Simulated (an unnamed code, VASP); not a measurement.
**Co in VASP and in the unnamed code**

```xyz
3
Lattice="3.2270 0.0000 0.0000 -1.6135 2.7946 0.0000 0.0000 0.0000 3.6673" Properties=species:S:1:pos:R:3 pbc="T T T"
Co    0.7003    0.0000    0.6112
Co   -0.3501    0.6064    3.0561
Co    1.2634    2.1882    1.8337
```

Alike in both runs: task relaxation of cell and atoms; functional PBE; k mesh 6 × 6 × 6; occupations gaussian, width 0.1 eV; no spin polarisation.

|  | VASP | unnamed code |
| --- | --- | --- |
| version | VASP 6.6.1 | unnamed code |
| potentials or method | VASP PAW PBE potentials, release 64 (Co_sv) | scalar-relativistic, plane waves, PAW |
| plane-wave cutoff (eV) | 690 | 420 |
| valence electrons in the cell | 51 | 51 |

VASP gave:

```
gap on the k mesh at the Fermi level, each at its own relaxed structure (eV)  : none
relaxed volume (Å³/atom)                                                      : 10.48
relaxed length of the cell vector where the two differ most in proportion (Å) : 3.884
```

Question: What did the unnamed code give for the same quantities?

Answer: gap on the k mesh at the Fermi level, each at its own relaxed structure (eV): none; relaxed volume (Å³/atom): 10.55; relaxed length of the cell vector where the two differ most in proportion (Å): 3.900.

A gap of «none» marks a metal or a gap that the smearing closes.

The k mesh is coarse, so the values compare programs but aren't converged.
